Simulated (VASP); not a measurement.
# Al (Immm) in VASP: notebook

Runs on Al. Level: r2SCAN. Tasks: single point.

Program: VASP 6.6.1. These are calculated values, not measurements. Logs are shortened: lines on timing, memory, paths and dates and some standing lists are left out, and cuts for length are marked.

### 1 The cell of the first run

The structure is orthorhombic, space group Immm (No. 71). Conventional cell: a = 2.719 Å, b = 3.005 Å, c = 4.048 Å, α = 90.00°, β = 90.00°, γ = 90.00°. Al (site symmetry mmm) has 12 Al at 2.72 to 3.01 Å within 3.6 Å.

### 2 Single point, r2SCAN (strain -0.1000 x Voigt [0, 0, 0, 0, 0, 1])

File POSCAR:

```
Al
1.0
   -0.1011990000      2.0239800000      2.0239800000
    2.0239800000     -0.1011990000      2.0239800000
    1.9227810000      1.9227810000      0.0000000000
Al
1
Direct
    0.0000000000      0.0000000000      0.0000000000
```

File INCAR.step1:

```
SYSTEM = Al
  PREC = Accurate
  ENCUT = 520
  ISMEAR = 0
  SIGMA = 0.15
  LREAL = .False.
  LASPH = .True.
  NELM = 60
  NBANDS = 8
  GGA = PE
  ALGO = Normal
  EDIFF = 1E-4
  LWAVE = .True.
  LCHARG = .False.
```

File INCAR.step2:

```
SYSTEM = Al
  PREC = Accurate
  ENCUT = 520
  EDIFF = 1E-6
  ISMEAR = 0
  SIGMA = 0.15
  LREAL = .False.
  LASPH = .True.
  NELM = 60
  ALGO = Normal
  ISIF = 2
  LWAVE = .False.
  LCHARG = .False.
  METAGGA = R2SCAN
  LMIXTAU = .True.
  NBANDS = 8
  ISTART = 1
```

File KPOINTS:

```
Automatic mesh
0
Gamma
  20 20 20
  0 0 0
```

Potentials or basis: VASP PAW PBE potentials, release 64 (Al).

Run with:

```console
$ cat potpaw_PBE.64/Al/POTCAR > POTCAR
$ cp INCAR.step1 INCAR
$ mpirun -np 1 vasp_std > vasp.out
$ cp INCAR.step2 INCAR
$ mpirun -np 1 vasp_std > vasp.out
```

OUTCAR:

```text
SYSTEM = Al
   PREC = Accurate
   ENCUT = 520
   EDIFF = 1E-6
   ISMEAR = 0
   LREAL = .False.
   LASPH = .True.
   NELM = 60
   ISIF = 2
   METAGGA = R2SCAN
   ISTART = 1

 ion  position               nearest neighbor table
   1  0.000  0.000  0.000-

  LATTYP: Found a body centered orthorhombic cell.
 ALAT       =     2.7192229677
 B/A-ratio  =     1.1052631579
 C/A-ratio  =     1.4886458551

  Lattice vectors:

 A1 = (   0.1011990000,  -2.0239800000,  -2.0239800000)
 A2 = (  -0.1011990000,   2.0239800000,  -2.0239800000)
 A3 = (   2.0239800000,  -0.1011990000,   2.0239800000)

Analysis of symmetry for initial positions (statically):
=====================================================================
 Subroutine PRICEL returns:
 Original cell was already a primitive cell.

 Routine SETGRP: Setting up the symmetry group for a
 body centered orthorhombic supercell.

 Subroutine GETGRP returns: Found  8 space group operations
 (whereof  8 operations were pure point group operations)
 out of a pool of  8 trial point group operations.

The static configuration has the point symmetry D_2h.

Analysis of symmetry for dynamics (positions and initial velocities):
=====================================================================
 Subroutine PRICEL returns:
 Original cell was already a primitive cell.

 Routine SETGRP: Setting up the symmetry group for a
 body centered orthorhombic supercell.

 Subroutine GETGRP returns: Found  8 space group operations
 (whereof  8 operations were pure point group operations)
 out of a pool of  8 trial point group operations.

The dynamic configuration has the point symmetry D_2h.

 Subroutine INISYM returns: Found  8 space group operations
 (whereof  8 operations are pure point group operations),
 and found     1 'primitive' translations

----------------------------------------------------------------------------------------

                                     Primitive cell

  volume of cell :      16.5410

  direct lattice vectors                    reciprocal lattice vectors
    -0.101199000  2.023980000  2.023980000    -0.235274299  0.235274299  0.247038014
     2.023980000 -0.101199000  2.023980000     0.235274299 -0.235274299  0.247038014
     1.922781000  1.922781000  0.000000000     0.260040015  0.260040015 -0.247038014

  length of vectors
     2.864128370  2.864128370  2.719222968     0.414410150  0.414410150  0.443023023

  position of ions in fractional coordinates (direct lattice)
     0.000000000  0.000000000  0.000000000
[... 73 lines left out ...]
   LASPH  =      T    aspherical Exc in radial PAW
   ENCUT  =  520.0 eV  38.22 Ry    6.18 a.u.   5.33  5.33  5.06*2*pi/ulx,y,z
   NELM   =     60;   NELMIN=  2; NELMDL=  0     # of ELM steps
   EDIFF  = 0.1E-05   stopping-criterion for ELM
   LREAL  =      F    real-space projection
[... 7 lines left out ...]
   TEBEG  =    0.0;   TEEND  =   0.0 temperature during run
   PSTRESS=    0.0 pullay stress
   NELECT =       3.0000    total number of electrons
   NUPDOWN=      -1.0000    fix difference up-down
   EMIN   =  10.00;   EMAX   =-10.00  energy-range for DOS
   EFERMI =   0.00;   METHOD = LEGACY
   ISMEAR =     0;   SIGMA  =   0.15  broadening in eV -4-tet -1-fermi 0-gaus
   EFERMI_NEDOS =   21; number of points for ismear=-14 and -15
   IALGO  =     38    algorithm
   IMIX   =      4    mixing-type and parameters
     AMIX     =   0.40;   BMIX     =  1.00
     AMIX_MAG =   1.60;   BMIX_MAG =  1.00
  volume/ion in A,a.u.               =      16.54       111.62
  Fermi-wavevector in a.u.,A,eV,Ry     =   0.926676  1.751164 11.683717  0.858729
  Thomas-Fermi vector in A             =   2.052664
   LORBIT       =      0    0 simple, 1 ext, 2 COOP (PROOUT), +10 PAW based schemes
   METAGGA = R2SCAN    functional components
   LHFCALC =     F    Hartree Fock is set to
   AEXX    =    0.0000 exact exchange contribution
   IVDW    =     0    specifies the selected vdW correction
   LEPSILON=     F    determine dielectric tensor
   LRPA    =     F    only Hartree local field effects (RPA)
 non-spin polarized calculation
 Gauss-broadening in eV      SIGMA  =   0.15
  energy-cutoff  :      520.00
  volume of cell :       16.54
 maximum number of plane-waves:       461
 NGX is ok and might be reduce to    24

 number of electron       3.0000000 magnetization

 Free energy of the ion-electron system (eV)
  ---------------------------------------------------
  ext. energy  EPLUGINS =         0.00000000
  ---------------------------------------------------
  free energy    TOTEN  =        -6.71224943 eV

  energy without entropy =       -6.70803167  energy(sigma->0) =       -6.71014055

 E-fermi :   7.9889     XC(G=0): -10.8945

 val. band max:        7.9851165895   @ k =  -0.4500   0.5000   0.2500
 cond. band min:       7.9893231978   @ k =  -0.2000   0.5000   0.4000
 fundamental gap:      0.0042066083
 Fermi energy:         7.9888840642

 k-point     1 :       0.0000    0.0000    0.0000
  band No.  band energies     occupation
      1      -3.8370      2.00000
      2      19.7191      0.00000
      3      21.0210      0.00000
      4      21.4064      0.00000
      5      22.1050      0.00000
      6      23.0747      0.00000
      7      25.0949      0.00000
      8      26.5818      0.00000
[... 243 lines left out ...]
 k-point    24 :      -0.3500    0.0500    0.0000
  band No.  band energies     occupation
      1      -0.2266      2.00000
      2       6.7775      2.00000
      3      17.3682      0.00000
      4      22.0130      0.00000
      5      22.3152      0.00000
      6      22.6738      0.00000
      7      25.1348      0.00000
      8      26.8103      0.00000

 [... further k-points ...]

------------------------ aborting loop because EDIFF is reached ----------------------------------------

  FORCE on cell =-STRESS in cart. coord.  units (eV):
  Direction    XX          YY          ZZ          XY          YZ          ZX
  --------------------------------------------------------------------------------------
  -------------------------------------------------------------------------------------
  Total       -0.2230102     -0.2230102     -0.3673950      0.4234819      0.0000000      0.0000000
  in kB      -21.6009923    -21.6009923    -35.5862548     41.0188884      0.0000000      0.0000000
  external PRESSURE =     -26.2627465 kB  Pullay stress =       0.0000000 kB

 VOLUME and BASIS-vectors are now :
 -----------------------------------------------------------------------------
  energy-cutoff  :      520.00
  volume of cell :       16.54
      direct lattice vectors                 reciprocal lattice vectors
    -0.101199000  2.023980000  2.023980000    -0.235274299  0.235274299  0.247038014
     2.023980000 -0.101199000  2.023980000     0.235274299 -0.235274299  0.247038014
     1.922781000  1.922781000  0.000000000     0.260040015  0.260040015 -0.247038014

 POSITION                                       TOTAL-FORCE (eV/Angst)
 -----------------------------------------------------------------------------------
      0.00000      0.00000      0.00000         0.000000      0.000000      0.000000
 -----------------------------------------------------------------------------------
    total drift:                               -0.000000      0.000000     -0.000000

  FREE ENERGIE OF THE ION-ELECTRON SYSTEM (eV)
  ---------------------------------------------------
  free  energy   TOTEN  =        -6.7122494266 eV

  energy  without entropy=       -6.7080316741  energy(sigma->0) =       -6.71014055
```

Wall time 8.5 min (1 thread of Oxide Virtual Turin-like, shared host); peak memory 0.21 GiB.

What came out:

- Free energy: -6.7122 eV
- Pressure: -2.6 GPa
- Band gap on the k mesh: zero (an odd number of electrons rules out a gap without spin polarisation)

Stress tensor (GPa, compression positive):
```
-2.16  4.10  0.00
 4.10 -2.16  0.00
 0.00  0.00 -3.56
```

Caveat: the cell differs from its parent crystal (strain -0.1000 x Voigt [0, 0, 0, 0, 0, 1]); the PAW data sets were made with another functional, which shifts forces and pressure a little.

### 3 Single point, r2SCAN (strain +0.0875 x Voigt [0, 0, 0, 0, 0, 1])

File POSCAR:

```
Al
1.0
    0.0885491250      2.0239800000      2.0239800000
    2.0239800000      0.0885491250      2.0239800000
    2.1125291250      2.1125291250      0.0000000000
Al
1
Direct
    0.0000000000      0.0000000000      0.0000000000
```

File INCAR.step1:

```
SYSTEM = Al
ALGO     = Normal         ! electronic algorithm
EDIFF    = 1E-4           ! SCF threshold, eV
ENCUT    = 520            ! plane-wave cutoff, eV
GGA      = PE             ! functional
ISMEAR   = 0              ! smearing method
LASPH    = .TRUE.         ! aspherical terms in the spheres
LCHARG   = .FALSE.        ! write CHGCAR
LREAL    = .FALSE.        ! projectors in reciprocal space
LWAVE    = .TRUE.         ! write WAVECAR
NBANDS   = 8              ! bands
NELM     = 100            ! most SCF steps
PREC     = Accurate       ! precision mode
SIGMA    = 0.15           ! smearing width, eV
```

File INCAR.step2:

```
SYSTEM = Al
ALGO     = Normal         ! electronic algorithm
EDIFF    = 1E-7           ! SCF threshold, eV
ENCUT    = 520            ! plane-wave cutoff, eV
ISIF     = 2              ! what is computed and relaxed
ISMEAR   = 0              ! smearing method
ISTART   = 1            
LASPH    = .TRUE.         ! aspherical terms in the spheres
LCHARG   = .FALSE.        ! write CHGCAR
LMIXTAU  = .TRUE.       
LREAL    = .FALSE.        ! projectors in reciprocal space
LWAVE    = .FALSE.        ! write WAVECAR
METAGGA  = R2SCAN         ! meta-GGA
NBANDS   = 8              ! bands
NELM     = 100            ! most SCF steps
PREC     = Accurate       ! precision mode
SIGMA    = 0.15           ! smearing width, eV
```

File KPOINTS:

```
k-points
0
G
  20 20 20
  0 0 0
```

Potentials or basis: VASP PAW PBE potentials, release 64 (Al).

Run with:

```console
$ cat potpaw_PBE.64/Al/POTCAR > POTCAR
$ cp INCAR.step1 INCAR
$ mpirun -np 1 vasp_std > vasp.out
$ cp INCAR.step2 INCAR
$ mpirun -np 1 vasp_std > vasp.out
```

It took 10 min on 1 thread of Oxide Virtual Turin-like, shared host; peak memory 0.21 GiB.

It converged, with:

```
Free energy            : -6.7170 eV
Pressure               : -2.9 GPa
Band gap on the k mesh : zero (an odd number of electrons rules out a gap without spin polarisation)
```

Stress tensor (GPa, compression positive):
```
-2.45 -3.43  0.00
-3.43 -2.45  0.00
 0.00  0.00 -3.76
```

Levels at points of the mesh, in eV from the Fermi level:
| k point | band 1 | band 2 | band 3 | band 4 | band 5 | band 6 |
| --- | --- | --- | --- | --- | --- | --- |
| (0.00, 0.00, 0.00) | -11.83 | 11.91 | 13.09 | 13.62 | 14.30 | 14.84 |
| (0.50, 0.00, 0.00) | -4.72 | -3.96 | 10.85 | 11.25 | 11.71 | 12.33 |
| (0.50, 0.50, 0.00) | -3.17 | -1.68 | 4.40 | 5.05 | 7.75 | 10.40 |
| (0.00, 0.00, 0.50) | -5.23 | -5.08 | 11.76 | 12.45 | 13.47 | 13.53 |
| (0.50, 0.00, 0.50) | -3.15 | -1.60 | 5.48 | 6.01 | 6.03 | 9.89 |

Caveat: the cell differs from its parent crystal (strain +0.0875 x Voigt [0, 0, 0, 0, 0, 1]); the PAW data sets were made with another functional, which shifts forces and pressure a little.
